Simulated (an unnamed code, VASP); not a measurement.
Two plane-wave programs on ZnSnN2

```
CELL_PARAMETERS angstrom
1.57912 0.90642 5.14982
-1.58826 0.92226 5.14982
0.00914 -1.82868 5.14982
ATOMIC_POSITIONS crystal
Zn 0.00000 0.00000 0.00000
Sn 0.50000 0.50000 0.50000
N 0.24783 0.24509 0.24646
N 0.75217 0.75491 0.75354
```

Change from the starting cell: shear_xy strain -1.0%.

Alike in both runs: task single point; functional PBE; k mesh 10 × 10 × 10; occupations fermi-dirac, width 0.02 eV; no spin polarisation.

```csv
,VASP,unnamed code
version,VASP 6.6.1,unnamed code
potentials or method,"VASP PAW PBE potentials, release 64 (Zn, Sn_d, N)","plane waves, PAW"
plane-wave cutoff (eV),520,420
valence electrons in the cell,36,36
```

```tsv
	VASP	unnamed code	unnamed code less VASP
pressure (GPa)	6.9	6.5	-0.41
traceless stress, the component that is largest in VASP (GPa)	1.26	1.26	-0.003
rms of the force components (eV/Å)	0.077	0.079	+0.0012
```

Atom by atom the forces differ by 0.001 eV/Å (rms over components).

Run times:

- unnamed code: 4.4 s of wall time on 4 threads of an Intel Xeon 6975P-C (Granite Rapids), started by `dft run input.yaml --threads 4 --pin off --max-ram 4608MiB --backend cpu --events-out ev --progress --plain --runs-dir out`.

Each run was timed once on a shared host, so it is rough. A time includes anything else that the run computed. The unnamed code was a development build.
